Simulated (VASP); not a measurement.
# Si in VASP: single point with PBE

Aim: the single point of Si with PBE.

Everything below comes from runs of VASP 6.6.1. Logs are shortened: lines on timing, memory, paths and dates and some standing lists are left out, and cuts for length are marked.

## (1) The cell of the first run

The cell holds a slab with vacuum, 10 atoms: a = 3.868 Å, b = 3.868 Å, c = 27.422 Å, α = 90.00°, β = 90.00°, γ = 120.00°.

## (2) Single point, PBE

INCAR reads:

```
ALGO = Normal ; DIPOL = 0.5 0.5 0.500
EDIFF = 1E-6 ; ENCUT = 400
GGA = PE ; GGA_COMPAT = False
IDIPOL = 3 ; ISIF = 2
ISMEAR = 0 ; LASPH = True
LCHARG = True ; LDIPOL = True
LELF = True ; LREAL = False
LVACPOTAV = True ; LVHAR = True
LWAVE = False ; NBANDS = 31
NELM = 120 ; NELMDL = -8
PREC = Accurate ; SIGMA = 0.03
```

KPOINTS reads:

```
k-points
0
Gamma
  9 9 1
```

POSCAR reads:

```
Si
1.0
    3.8678262862      0.0000000000      0.0000000000
   -1.9339130928      3.3496358624      0.0000000000
    0.0000000000      0.0000000000     27.4217460179
Si
10
Direct
    0.0000000000      0.0000000000      0.2552718560
    0.6666670000      0.3333330000      0.2840636180
    0.6666670000      0.3333330000      0.3704389042
    0.3333330000      0.6666670000      0.3992306662
    0.3333330000      0.6666670000      0.4856059524
    0.0000000000      0.0000000000      0.5143977144
    0.0000000000      0.0000000000      0.6007693338
    0.6666670000      0.3333330000      0.6295610958
    0.6666670000      0.3333330000      0.7159363820
    0.3333330000      0.6666670000      0.7447281440
```

Potentials or basis: VASP PAW PBE potentials, release 64 (Si).

Started as:

```bash
> cat potpaw_PBE.64/Si/POTCAR > POTCAR
> mpirun -np 1 vasp_std > vasp.out
```

OUTCAR:

```text
EDIFF = 1E-6
   ENCUT = 400
   GGA = PE
   ISIF = 2
   ISMEAR = 0
   LASPH = True
   LREAL = False
   NELM = 120
   NELMDL = -8
   PREC = Accurate

 ion  position               nearest neighbor table
   1  0.000  0.000  0.255-   2 2.37   2 2.37   2 2.37
   2  0.667  0.333  0.284-   1 2.37   1 2.37   1 2.37   3 2.37
   3  0.667  0.333  0.370-   4 2.37   4 2.37   4 2.37   2 2.37
   4  0.333  0.667  0.399-   3 2.37   3 2.37   3 2.37   5 2.37
   5  0.333  0.667  0.486-   6 2.37   6 2.37   6 2.37   4 2.37
   6  0.000  0.000  0.514-   7 2.37   5 2.37   5 2.37   5 2.37
   7  0.000  0.000  0.601-   6 2.37   8 2.37   8 2.37   8 2.37
   8  0.667  0.333  0.630-   7 2.37   7 2.37   7 2.37   9 2.37
   9  0.667  0.333  0.716-  10 2.37  10 2.37  10 2.37   8 2.37
  10  0.333  0.667  0.745-   9 2.37   9 2.37   9 2.37

  LATTYP: Found a hexagonal cell.
 ALAT       =     3.8678262862
 C/A-ratio  =     7.0897046529

  Lattice vectors:

 A1 = (   3.8678262862,   0.0000000000,   0.0000000000)
 A2 = (  -1.9339130928,   3.3496358624,   0.0000000000)
 A3 = (   0.0000000000,   0.0000000000,  27.4217460179)

Analysis of symmetry for initial positions (statically):
=====================================================================
 Subroutine PRICEL returns:
 Original cell was already a primitive cell.

 Routine SETGRP: Setting up the symmetry group for a
 hexagonal supercell.

 Subroutine GETGRP returns: Found 12 space group operations
 (whereof  6 operations were pure point group operations)
 out of a pool of 24 trial point group operations.

The static configuration has the point symmetry C_3v.
 The point group associated with its full space group is D_3d.

Analysis of symmetry for dynamics (positions and initial velocities):
=====================================================================
 Subroutine PRICEL returns:
 Original cell was already a primitive cell.

 Routine SETGRP: Setting up the symmetry group for a
 hexagonal supercell.

 Subroutine GETGRP returns: Found 12 space group operations
 (whereof  6 operations were pure point group operations)
 out of a pool of 24 trial point group operations.

The dynamic configuration has the point symmetry C_3v.
 The point group associated with its full space group is D_3d.

 Subroutine INISYM returns: Found 12 space group operations
 (whereof  6 operations are pure point group operations),
 and found     1 'primitive' translations

----------------------------------------------------------------------------------------

[... 109 lines left out ...]
   EFERMI =   0.00;   METHOD = LEGACY
   ISMEAR =     0;   SIGMA  =   0.03  broadening in eV -4-tet -1-fermi 0-gaus
   EFERMI_NEDOS =   21; number of points for ismear=-14 and -15
   IALGO  =     38    algorithm
   IMIX   =      4    mixing-type and parameters
     AMIX     =   0.40;   BMIX     =  1.00
     AMIX_MAG =   1.60;   BMIX_MAG =  1.00
  volume/ion in A,a.u.               =      35.53       239.75
  Fermi-wavevector in a.u.,A,eV,Ry     =   0.790512  1.493850  8.502399  0.624909
  Thomas-Fermi vector in A             =   1.895868
   LORBIT       =      0    0 simple, 1 ext, 2 COOP (PROOUT), +10 PAW based schemes
   GGA     = PE    functional components
   LHFCALC =     F    Hartree Fock is set to
   AEXX    =    0.0000 exact exchange contribution
   IVDW    =     0    specifies the selected vdW correction
   LEPSILON=     F    determine dielectric tensor
   LRPA    =     F    only Hartree local field effects (RPA)
 non-spin polarized calculation
 Gauss-broadening in eV      SIGMA  =   0.03
  energy-cutoff  :      400.00
  volume of cell :      355.27
 maximum number of plane-waves:      6485
 NGX is ok and might be reduce to    28

 number of electron      40.0000000 magnetization

 dipolmoment           0.000000      0.000000     -0.000426 electrons x Angstroem

 Free energy of the ion-electron system (eV)
  ---------------------------------------------------
  ext. energy  EPLUGINS =         0.00000000
  ---------------------------------------------------
  free energy    TOTEN  =       -51.57927310 eV

  energy without entropy =      -51.57357296  energy(sigma->0) =      -51.57642303

 E-fermi :   1.2210     XC(G=0):  -5.9152

 val. band max:        1.2167112369   @ k =   0.4444   0.0000   0.0000
 cond. band min:       1.2384737975   @ k =   0.3333   0.1111   0.0000
 fundamental gap:      0.0217625606
 Fermi energy:         1.2209506798

 k-point     1 :       0.0000    0.0000    0.0000
  band No.  band energies     occupation
      1     -10.6220      2.00000
      2     -10.1862      2.00000
      3      -9.6208      2.00000
      4      -8.9484      2.00000
      5      -8.5328      2.00000
      6      -5.2771      2.00000
[... 397 lines left out ...]
     30       6.4296      0.00000
     31       6.9364      0.00000

------------------------ aborting loop because EDIFF is reached ----------------------------------------

  FORCE on cell =-STRESS in cart. coord.  units (eV):
  Direction    XX          YY          ZZ          XY          YZ          ZX
  --------------------------------------------------------------------------------------
  -------------------------------------------------------------------------------------
  Total       -0.5106455     -0.5106455     -1.0387447     -0.0000000      0.0000000      0.0000000
  in kB       -2.3028754     -2.3028755     -4.6844623     -0.0000000      0.0000000      0.0000000
  external PRESSURE =      -3.0967377 kB  Pullay stress =       0.0000000 kB

 VOLUME and BASIS-vectors are now :
 -----------------------------------------------------------------------------
  energy-cutoff  :      400.00
  volume of cell :      355.27
      direct lattice vectors                 reciprocal lattice vectors
     3.867826286  0.000000000  0.000000000     0.258543152  0.149269953  0.000000000
    -1.933913093  3.349635862  0.000000000     0.000000000  0.298539913  0.000000000
     0.000000000  0.000000000 27.421746018     0.000000000  0.000000000  0.036467408

 POSITION                                       TOTAL-FORCE (eV/Angst)
 -----------------------------------------------------------------------------------
      0.00000      0.00000      7.00000        -0.000000      0.000000      0.724476
      1.93392      1.11654      7.78952        -0.000000      0.000000     -0.763278
      1.93392      1.11654     10.15808         0.000000     -0.000000      0.160139
     -0.00000      2.23309     10.94760        -0.000000      0.000000     -0.158182
     -0.00000      2.23309     13.31616        -0.000000      0.000000      0.074883
      0.00000      0.00000     14.10568         0.000000     -0.000000     -0.074883
      0.00000      0.00000     16.47414         0.000000     -0.000000      0.158182
      1.93392      1.11654     17.26366        -0.000000      0.000000     -0.160139
      1.93392      1.11654     19.63223         0.000000     -0.000000      0.763278
     -0.00000      2.23309     20.42175         0.000000     -0.000000     -0.724476
 -----------------------------------------------------------------------------------
    total drift:                               -0.000106      0.000061     -0.020680

  FREE ENERGIE OF THE ION-ELECTRON SYSTEM (eV)
  ---------------------------------------------------
  free  energy   TOTEN  =       -51.5792731008 eV

  energy  without entropy=      -51.5735729584  energy(sigma->0) =      -51.57642303

 vacuum level on the upper side and lower side of the slab         5.966         5.972
```

It took 3.5 min on 1 thread of Intel Xeon 8481C, shared host; peak memory 0.38 GiB.

What came out:

```
Free energy            : -51.5793 eV
Largest force          : 0.763 eV/Å
Band gap on the k mesh : zero (bands 20 and 21 overlap by 0.27 eV)
```

Forces on the atoms (eV/Å):
```
Si   0.000  0.000  0.724
Si   0.000  0.000 -0.763
Si   0.000  0.000  0.160
Si   0.000  0.000 -0.158
Si   0.000  0.000  0.075
Si   0.000  0.000 -0.075
Si   0.000  0.000  0.158
Si   0.000  0.000 -0.160
Si   0.000  0.000  0.763
Si   0.000  0.000 -0.724
```

Levels at points of the mesh, in eV from the Fermi level:
```
           k point  band 18  band 19  band 20  band 21  band 22  band 23
(0.00, 0.00, 0.00)    -0.08    -0.08    -0.04     0.60     1.39     1.73
```

The gap in the log of VASP goes by the Fermi energy; the results here count the filled bands.